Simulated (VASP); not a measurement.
# Hf6SiO16 (a cell with a defect) in VASP: further runs, part 3 of 3

VASP 6.6.1. The steps go on from the part before.

### 4 Single point, PBE

File INCAR:

```
SYSTEM = Hf6SiO16
ALGO = Normal
EDIFF = 1E-6
ENCUT = 520
GGA = PE
GGA_COMPAT = .False.
ISIF = 2
ISMEAR = -1
LASPH = .True.
LCHARG = .True.
LELF = .True.
LREAL = .False.
LVHAR = .True.
LWAVE = .False.
NBANDS = 97
NELECT = 164.0
NELM = 120
PREC = Accurate
SIGMA = 0.01
```

File KPOINTS:

```
k-points
0
Gamma
  1 1 1
  0 0 0
```

File POSCAR:

```
Hf6SiO16
1.0
    0.0000000000      5.0697034800      5.1017273300
    5.2943205200      0.0000000000      5.1017273300
    5.2943205200      5.0697034800      0.0000000000
Hf Si O
6 1 16
Direct
    0.2323416705      0.0138923830      0.0133099746
    0.7691913025      0.9785890910      0.4889055518
    0.2247335960      0.0534902110      0.4685769721
    0.7161612397      0.5335482386      0.0185326166
    0.2174481903      0.4982817506      0.4680301644
    0.7399424492      0.9900806252      0.9832007355
    0.3708509217      0.5196431612      0.8374643228
   -0.0056107013      0.2885911326      0.0831479777
    0.5360065435      0.8789187422      0.4919293152
    0.3837269739      0.4229143329      0.6830423197
    0.9178014339      0.9481593249      0.1523649025
    0.1476211610      0.3847924362      0.3228473800
    0.5782264377      0.9131703987      0.8240372308
    0.3677753761      0.6706074415      0.1470073938
    0.8720093471      0.0932176596      0.6460447226
    0.1263909163      0.8645965812      0.4066968689
    0.5909110726      0.3937548406      0.9116787791
    0.4011838319      0.0865609728      0.1217073018
    0.9013544744      0.6021261124      0.6773808563
    0.1921809511      0.1664877667      0.7061745480
    0.7543182625      0.6793361699      0.1529647804
    0.1849001612      0.7508189965      0.8412833268
    0.5797756919      0.2881158503      0.3469958675
```

Potentials or basis: VASP PAW PBE potentials, release 64 (Hf_pv, Si, O).

Command:

```bash
cat potpaw_PBE.64/Hf_pv/POTCAR potpaw_PBE.64/Si/POTCAR potpaw_PBE.64/O/POTCAR > POTCAR
mpirun -np 1 vasp_gam > vasp.out
```

OUTCAR:

```text
SYSTEM = Hf6SiO16
   EDIFF = 1E-6
   ENCUT = 520
   GGA = PE
   ISIF = 2
   ISMEAR = -1
   LASPH = .True.
   LREAL = .False.
   NELECT = 164.0
   NELM = 120
   PREC = Accurate

 ion  position               nearest neighbor table
   1  0.232  0.014  0.013-   8 2.02  20 2.02  14 2.05  18 2.10  13 2.13  11 2.17  16 2.34   2 3.45
                             6 3.47   3 3.47   5 3.52   4 3.53   5 3.73   6 3.75   4 3.80
   2  0.769  0.979  0.489-  23 2.00  13 2.07   9 2.12  16 2.14  15 2.24  11 2.25  19 2.28   5 3.43
                             1 3.45   3 3.50   4 3.53   6 3.57   4 3.71   3 3.74   6 3.77
   3  0.225  0.053  0.469-  12 1.98   9 2.00  16 2.14  18 2.16  15 2.16  20 2.17  22 2.46   5 3.24
                             7 3.39   1 3.47   2 3.50   6 3.68   6 3.71   2 3.74
   4  0.716  0.534  0.019-  21 1.96   8 1.99  14 2.09  19 2.09  17 2.22  23 2.22  13 2.31   6 3.31
                             7 3.40   5 3.51   1 3.53   2 3.53   2 3.71   1 3.80
   5  0.217  0.498  0.468-  12 1.98  14 2.02  19 2.05  10 2.12  20 2.17  23 2.27  16 2.28   3 3.24
                             2 3.43   7 3.48   4 3.51   1 3.52   1 3.73
   6  0.740  0.990  0.983-  21 1.93  11 2.01  15 2.01  18 2.03  13 2.39  17 2.46  22 2.74   4 3.31
                             7 3.41   1 3.47   2 3.57   3 3.68   3 3.71   1 3.75   2 3.77
   7  0.371  0.520  0.837-  22 1.57  10 1.57  17 1.59   3 3.39   4 3.40   6 3.41   5 3.48
   8  0.994  0.289  0.083-   4 1.99   1 2.02
   9  0.536  0.879  0.492-   3 2.00   2 2.12
  10  0.384  0.423  0.683-   7 1.57   5 2.12
  11  0.918  0.948  0.152-   6 2.01   1 2.17   2 2.25
  12  0.148  0.385  0.323-   3 1.98   5 1.98
  13  0.578  0.913  0.824-   2 2.07   1 2.13   4 2.31   6 2.39
  14  0.368  0.671  0.147-   5 2.02   1 2.05   4 2.09
  15  0.872  0.093  0.646-   6 2.01   3 2.16   2 2.24
  16  0.126  0.865  0.407-   2 2.14   3 2.14   5 2.28   1 2.34
  17  0.591  0.394  0.912-   7 1.59   4 2.22   6 2.46
  18  0.401  0.087  0.122-   6 2.03   1 2.10   3 2.16
  19  0.901  0.602  0.677-   5 2.05   4 2.09   2 2.28
  20  0.192  0.166  0.706-   1 2.02   3 2.17   5 2.17
  21  0.754  0.679  0.153-   6 1.93   4 1.96
  22  0.185  0.751  0.841-   7 1.57   3 2.46   6 2.74
  23  0.580  0.288  0.347-   2 2.00   4 2.22   5 2.27

  LATTYP: Found a face centered orthorhombic cell.
 ALAT       =    10.1394069600
 B/A-ratio  =     1.0063167107
 C/A-ratio  =     1.0443057549

  Lattice vectors:

 A1 = (  -5.2943205200,   0.0000000000,  -5.1017273300)
 A2 = (  -5.2943205200,   5.0697034800,   0.0000000000)
 A3 = (   0.0000000000,   5.0697034800,  -5.1017273300)

Analysis of symmetry for initial positions (statically):
=====================================================================
 Subroutine PRICEL returns:
 Original cell was already a primitive cell.

 Routine SETGRP: Setting up the symmetry group for a
 face centered orthorhombic supercell.

 Subroutine GETGRP returns: Found  1 space group operations
 (whereof  1 operations were pure point group operations)
 out of a pool of  8 trial point group operations.

The static configuration has the point symmetry C_1 .

Analysis of symmetry for dynamics (positions and initial velocities):
=====================================================================
 Subroutine PRICEL returns:
 Original cell was already a primitive cell.

 Routine SETGRP: Setting up the symmetry group for a
 face centered orthorhombic supercell.

 Subroutine GETGRP returns: Found  1 space group operations
 (whereof  1 operations were pure point group operations)
 out of a pool of  8 trial point group operations.

The dynamic configuration has the point symmetry C_1 .

 Subroutine INISYM returns: Found  1 space group operations
 (whereof  1 operations are pure point group operations),
 and found     1 'primitive' translations
[... 98 lines left out ...]
   dimension x,y,z NGX =    54 NGY =   56 NGZ =   56
   dimension x,y,z NGXF=   108 NGYF=  112 NGZF=  112
   ions per type =               6   1  16
   NGX,Y,Z   is equivalent  to a cutoff of  12.48, 12.66, 12.70 a.u.
   NGXF,Y,Z  is equivalent  to a cutoff of  24.96, 25.32, 25.40 a.u.
 SYSTEM =  Hf6SiO16
   PREC   = accura    normal or accurate (medium, high low for compatibility)
   ISTART =      0    job   : 0-new  1-cont  2-samecut
   ICHARG =      2    charge: 1-file 2-atom 10-const
   ISPIN  =      1    spin polarized calculation?
   LNONCOLLINEAR =      F non collinear calculations
   LSORBIT =      F    spin-orbit coupling
   LASPH  =      T    aspherical Exc in radial PAW
   ENCUT  =  520.0 eV  38.22 Ry    6.18 a.u.  13.37 13.67 13.63*2*pi/ulx,y,z
   NELM   =    120;   NELMIN=  2; NELMDL= -5     # of ELM steps
   EDIFF  = 0.1E-05   stopping-criterion for ELM
   LREAL  =      F    real-space projection
   EDIFFG = 0.1E-04   stopping-criterion for IOM
   NSW    =      0    number of steps for IOM
   IBRION =     -1    ionic relax: 0-MD 1-quasi-New 2-CG
   NFREE  =      0    steps in history (QN), initial steepest desc. (CG)
   ISIF   =      2    stress and relaxation
   ISYM   =      2    0-nonsym 1-usesym 2-fastsym
   POTIM  = 0.5000    time-step for ionic-motion
   TEBEG  =    0.0;   TEEND  =   0.0 temperature during run
   PSTRESS=    0.0 pullay stress
   NELECT =     164.0000    total number of electrons
   NUPDOWN=      -1.0000    fix difference up-down
   EMIN   =  10.00;   EMAX   =-10.00  energy-range for DOS
   EFERMI =   0.00;   METHOD = LEGACY
   ISMEAR =    -1;   SIGMA  =   0.01  broadening in eV -4-tet -1-fermi 0-gaus
   EFERMI_NEDOS =   21; number of points for ismear=-14 and -15
   IALGO  =     38    algorithm
   IMIX   =      4    mixing-type and parameters
     AMIX     =   0.40;   BMIX     =  1.00
     AMIX_MAG =   1.60;   BMIX_MAG =  1.00
  volume/ion in A,a.u.               =      11.91        80.35
  Fermi-wavevector in a.u.,A,eV,Ry     =   1.379885  2.607604 25.906602  1.904082
  Thomas-Fermi vector in A             =   2.504813
   LORBIT       =      0    0 simple, 1 ext, 2 COOP (PROOUT), +10 PAW based schemes
   GGA     = PE    functional components
   LHFCALC =     F    Hartree Fock is set to
   AEXX    =    0.0000 exact exchange contribution
   IVDW    =     0    specifies the selected vdW correction
   LEPSILON=     F    determine dielectric tensor
   LRPA    =     F    only Hartree local field effects (RPA)
 non-spin polarized calculation
  energy-cutoff  :      520.00
  volume of cell :      273.87
 maximum number of plane-waves:      3694
 NGX is ok and might be reduce to    54
   NGX = 27   NGY = 27   NGZ = 27

 number of electron     163.9999995 magnetization

 Free energy of the ion-electron system (eV)
  ---------------------------------------------------
  ext. energy  EPLUGINS =         0.00000000
  ---------------------------------------------------
  free energy    TOTEN  =      -198.00206485 eV

  energy without entropy =     -198.00206485  energy(sigma->0) =     -198.00206485

 E-fermi :   2.9970     XC(G=0): -11.0592

 val. band max:        2.7495256092   @ k =   0.0000   0.0000   0.0000
 cond. band min:       6.6584477059   @ k =   0.0000   0.0000   0.0000
 fundamental gap:      3.9089220967
 Fermi energy:         2.9969942362

 k-point     1 :       0.0000    0.0000    0.0000
  band No.  band energies     occupation
      1     -27.2243      2.00000
      2     -27.1702      2.00000
      3     -27.1278      2.00000
      4     -27.0905      2.00000
      5     -27.0369      2.00000
      6     -26.9478      2.00000
[... 86 lines left out ...]
     93       8.5534      0.00000
     94       8.7054      0.00000
 [bands above 94 left out]

------------------------ aborting loop because EDIFF is reached ----------------------------------------

  FORCE on cell =-STRESS in cart. coord.  units (eV):
  Direction    XX          YY          ZZ          XY          YZ          ZX
  --------------------------------------------------------------------------------------
  -------------------------------------------------------------------------------------
  Total       44.7253741     31.4642219     42.0008923     -0.0945701      3.0274287      2.5416805
  in kB      261.6522878    184.0719234    245.7135301     -0.5532540     17.7110570     14.8693336
  external PRESSURE =     230.4792471 kB  Pullay stress =       0.0000000 kB

 VOLUME and BASIS-vectors are now :
 -----------------------------------------------------------------------------
  energy-cutoff  :      520.00
  volume of cell :      273.87
      direct lattice vectors                 reciprocal lattice vectors
     0.000000000  5.069703480  5.101727330    -0.094440825  0.098625097  0.098006022
     5.294320520  0.000000000  5.101727330     0.094440825 -0.098625097  0.098006022
     5.294320520  5.069703480  0.000000000     0.094440825  0.098625097 -0.098006022

 POSITION                                       TOTAL-FORCE (eV/Angst)
 -----------------------------------------------------------------------------------
      0.14402      1.24538      1.25622        -0.013729     -0.004852      0.022896
      7.76939      6.37818      8.91670         0.012065     -0.040571     -0.004983
      2.76399      3.51488      1.41942         0.020346     -0.006351      0.059442
      2.92289      3.72468      6.37568         0.032455     -0.011643     -0.041161
      5.11597      3.47517      3.65146        -0.117732      0.071808     -0.004072
     10.44718      8.73583      8.82611         0.005619     -0.025952     -0.045432
[... 15 lines left out ...]
      8.42910      5.20245      4.77378         0.061491     -0.195257     -0.020355
      3.36249      4.69846      4.42775         0.017770      0.013086     -0.012639
 -----------------------------------------------------------------------------------
    total drift:                                0.000164     -0.000274     -0.000099

  FREE ENERGIE OF THE ION-ELECTRON SYSTEM (eV)
  ---------------------------------------------------
  free  energy   TOTEN  =      -198.0020648529 eV

  energy  without entropy=     -198.0020648529  energy(sigma->0) =     -198.00206485
```

Run time: 92 s. Hardware: 1 thread of Intel Xeon (Emerald Rapids), shared host; peak memory 0.39 GiB.

Results:

| Item | Value |
| --- | --- |
| Free energy | -198.0021 eV |
| Largest force | 0.260 eV/Å |

Forces on the atoms (eV/Å):
```
Hf  -0.014 -0.005  0.023
Hf   0.012 -0.041 -0.005
Hf   0.020 -0.006  0.059
Hf   0.032 -0.012 -0.041
Hf  -0.118  0.072 -0.004
Hf   0.006 -0.026 -0.045
Si  -0.014  0.177  0.129
O   -0.050 -0.035 -0.058
O    0.078 -0.068 -0.005
O   -0.032 -0.237 -0.100
O    0.048  0.015  0.015
O    0.032  0.143 -0.007
O    0.011  0.005  0.020
O    0.038  0.032  0.070
O   -0.060  0.032 -0.013
O   -0.011 -0.005 -0.033
O   -0.004  0.151  0.033
O   -0.030  0.048 -0.084
O    0.035  0.013  0.056
O    0.006  0.047  0.017
O   -0.066 -0.117  0.006
O    0.061 -0.195 -0.020
O    0.018  0.013 -0.013
```

Levels at points of the mesh, in eV from the Fermi level:
```csv
k point,band 79,band 80,band 81,band 82,band 83,band 84,band 85,band 86
"(0.00, 0.00, 0.00)",-0.72,-0.59,-0.38,-0.25,3.66,4.12,4.28,4.60
```

Caveat: the k points lie up to 1.06 Å⁻¹ apart, too coarse for converged energies, forces and pressures; the cell carries a net charge on a neutralising background, which shifts energy and pressure; the cell is charged against a uniform background, so pressure and absolute levels hang on convention; spin-orbit coupling is left out, which moves the levels of the heavy elements.

### 5 Single point, PBE

File INCAR:

```
SYSTEM = Hf6SiO16
  PREC = Accurate
  ENCUT = 520
  EDIFF = 1E-6
  ISMEAR = -1
  SIGMA = 0.01
  LREAL = .FALSE.
  LASPH = .TRUE.
  NELM = 120
  ALGO = Normal
  ISIF = 2
  LWAVE = .FALSE.
  LCHARG = .TRUE.
  GGA = PE
  LELF = .TRUE.
  LVHAR = .TRUE.
  NELECT = 164.0
  NBANDS = 97
  GGA_COMPAT = .FALSE.
```

File KPOINTS:

```
Automatic mesh
0
G
  1 1 1
  0 0 0
```

File POSCAR:

```
Hf6SiO16
1.0
    0.0000000000      5.0697034800      5.1017273300
    5.2943205200      0.0000000000      5.1017273300
    5.2943205200      5.0697034800      0.0000000000
Hf Si O
6 1 16
Direct
    0.2286115395      0.0309257930     -0.0092200029
    0.7805939413      1.0112456122      0.4570783446
    0.2362304569      0.0275804121      0.4792129457
    0.7081192808      0.5457420154      0.0053342981
    0.2193157295      0.5064611742      0.4675528223
    0.7313482684      0.9995268799      0.9786322030
    0.3135825266      0.4701435340      0.9656317989
   -0.0493821142      0.2486757648      0.1470433450
    0.5554512476      0.9357686389      0.4466085739
    0.2919404261      0.3807952707      0.8124775187
    0.9423126092      0.9277628473      0.1402527641
    0.1894548895      0.3924747782      0.2596526236
    0.5899836188      0.9255058012      0.8135875357
    0.3686579888      0.6844096997      0.1378482998
    0.8814706236      0.1075458500      0.6439107635
    0.1310833005      0.8315336866      0.4470989740
    0.5826041553      0.3523218315      0.9633127677
    0.3938613756      0.0477491205      0.1480095459
    0.8853226095      0.5947004957      0.6760651193
    0.1805261696      0.1838644448      0.6865039860
    0.7823993060      0.6737545074      0.1296339279
    0.2525265663      0.7387694659      0.8169662176
    0.5507173522      0.3262973617      0.4006802329
```

Potentials or basis: VASP PAW PBE potentials, release 64 (Hf_pv, Si, O).

Command:

```bash
cat potpaw_PBE.64/Hf_pv/POTCAR potpaw_PBE.64/Si/POTCAR potpaw_PBE.64/O/POTCAR > POTCAR
mpirun -np 1 vasp_gam > vasp.out
```

OUTCAR:

```text
SYSTEM = Hf6SiO16
   PREC = Accurate
   ENCUT = 520
   EDIFF = 1E-6
   ISMEAR = -1
   LREAL = .FALSE.
   LASPH = .TRUE.
   NELM = 120
   ISIF = 2
   GGA = PE
   NELECT = 164.0

 ion  position               nearest neighbor table
   1  0.229  0.031  0.991-  20 2.03  14 2.08  18 2.09   8 2.10  11 2.12  13 2.19  10 2.37  16 2.73
                             2 3.36   6 3.47   7 3.47   4 3.53   3 3.59   5 3.61   5 3.62   3 3.74
   2  0.781  0.011  0.457-   9 2.00  23 2.04  16 2.18  13 2.18   8 2.23  11 2.30  15 2.32  19 2.51
                             1 3.36   3 3.42   5 3.49   4 3.58   6 3.62   4 3.68   6 3.74   3 3.78
   3  0.236  0.028  0.479-   9 1.97  16 2.07  18 2.08  20 2.14  15 2.14  12 2.25  22 2.29   5 3.42
                             2 3.42   7 3.47   1 3.59   6 3.68   6 3.69   1 3.74   2 3.78
[... 341 lines left out ...]
  external PRESSURE =     193.8628524 kB  Pullay stress =       0.0000000 kB

 VOLUME and BASIS-vectors are now :
 -----------------------------------------------------------------------------
  energy-cutoff  :      520.00
  volume of cell :      273.87
      direct lattice vectors                 reciprocal lattice vectors
     0.000000000  5.069703480  5.101727330    -0.094440825  0.098625097  0.098006022
     5.294320520  0.000000000  5.101727330     0.094440825 -0.098625097  0.098006022
     5.294320520  5.069703480  0.000000000     0.094440825  0.098625097 -0.098006022

 POSITION                                       TOTAL-FORCE (eV/Angst)
 -----------------------------------------------------------------------------------
      5.40924      6.18195      1.32409         0.013017      0.062692      0.007882
      2.47946      6.27463      4.03975         0.019932     -0.027328      0.000400
      2.68313      3.62709      1.34589        -0.007718      0.007984      0.002561
      2.91757      3.61700      6.39686         0.069736     -0.014356     -0.014111
      5.15674      3.48222      3.70272        -0.027448      0.008539      0.020691
     10.47301      8.66909      8.83045        -0.000592     -0.012546     -0.086304
[... 15 lines left out ...]
      8.23656      5.42201      5.05732         0.025986     -0.127149      0.108871
      3.84885      4.82330      4.47429        -0.030379     -0.025742     -0.054903
 -----------------------------------------------------------------------------------
    total drift:                               -0.000655      0.000338     -0.000196

  FREE ENERGIE OF THE ION-ELECTRON SYSTEM (eV)
  ---------------------------------------------------
  free  energy   TOTEN  =      -198.8722088779 eV

  energy  without entropy=     -198.8722088779  energy(sigma->0) =     -198.87220888
```

OSZICAR:

```text
N       E                     dE             d eps       ncg     rms          rms(c)
DAV:   1     0.163347422555E+04    0.16335E+04   -0.10753E+05   194   0.178E+03
DAV:   2    -0.116002051259E+03   -0.17495E+04   -0.17035E+04   259   0.477E+02
DAV:   3    -0.239680741153E+03   -0.12368E+03   -0.12302E+03   212   0.118E+02
DAV:   4    -0.242639665318E+03   -0.29589E+01   -0.29522E+01   244   0.195E+01
DAV:   5    -0.242684502972E+03   -0.44838E-01   -0.44790E-01   228   0.238E+00    0.139E+02
DAV:   6    -0.199179380275E+03    0.43505E+02   -0.25006E+02   220   0.470E+01    0.118E+02
DAV:   7    -0.198915698912E+03    0.26368E+00   -0.12451E+01   228   0.129E+01    0.706E+01
DAV:   8    -0.198931636402E+03   -0.15937E-01   -0.12531E+00   228   0.479E+00    0.136E+01
DAV:   9    -0.198868042666E+03    0.63594E-01   -0.33752E-01   220   0.254E+00    0.403E+00
DAV:  10    -0.198871056278E+03   -0.30136E-02   -0.59248E-02   228   0.915E-01    0.840E-01
DAV:  11    -0.198870778029E+03    0.27825E-03   -0.11556E-02   228   0.530E-01    0.673E-01
DAV:  12    -0.198871895657E+03   -0.11176E-02   -0.37148E-03   212   0.217E-01    0.140E-01
DAV:  13    -0.198872070002E+03   -0.17435E-03   -0.95041E-04   244   0.128E-01    0.139E-01
DAV:  14    -0.198872184010E+03   -0.11401E-03   -0.15712E-04   212   0.473E-02    0.227E-02
DAV:  15    -0.198872201831E+03   -0.17821E-04   -0.30897E-05   228   0.211E-02    0.258E-02
DAV:  16    -0.198872207282E+03   -0.54519E-05   -0.12531E-05   220   0.142E-02    0.715E-03
DAV:  17    -0.198872208710E+03   -0.14274E-05   -0.22513E-06   164   0.694E-03    0.702E-03
DAV:  18    -0.198872208878E+03   -0.16807E-06   -0.95908E-07   132   0.365E-03
   1 F= -.19887221E+03 E0= -.19887221E+03  d E =-.763738E-12
```

Run time: 95 s. Hardware: 1 thread of Intel Xeon (Emerald Rapids), shared host; peak memory 0.4 GiB.

What came out:

| Quantity | Value |
| --- | --- |
| Free energy | -198.8722 eV |
| Largest force | 0.169 eV/Å |

Forces on the atoms (eV/Å):
```
Hf   0.013  0.063  0.008
Hf   0.020 -0.027  0.000
Hf  -0.008  0.008  0.003
Hf   0.070 -0.014 -0.014
Hf  -0.027  0.009  0.021
Hf  -0.001 -0.013 -0.086
Si   0.026  0.037 -0.030
O   -0.064 -0.036 -0.059
O    0.087 -0.045  0.038
O   -0.105 -0.067 -0.078
O    0.031 -0.045  0.063
O    0.056  0.137 -0.043
O    0.011  0.018  0.002
O    0.029  0.042  0.011
O   -0.056  0.072 -0.030
O    0.027 -0.033 -0.006
O   -0.036  0.116  0.061
O   -0.016  0.007 -0.022
O    0.013  0.058  0.034
O   -0.024  0.026  0.042
O   -0.043 -0.157  0.032
O    0.026 -0.127  0.109
O   -0.030 -0.026 -0.055
```

Levels at points of the mesh, in eV from the Fermi level:
| k point | band 79 | band 80 | band 81 | band 82 | band 83 | band 84 | band 85 | band 86 |
| --- | --- | --- | --- | --- | --- | --- | --- | --- |
| (0.00, 0.00, 0.00) | -0.67 | -0.54 | -0.38 | -0.27 | 3.49 | 3.95 | 4.39 | 4.56 |

Caveat: the k points lie up to 1.06 Å⁻¹ apart, too coarse for converged energies, forces and pressures; the cell carries a net charge on a neutralising background, which shifts energy and pressure; the cell is charged against a uniform background, so pressure and absolute levels hang on convention; spin-orbit coupling is left out, which moves the levels of the heavy elements.
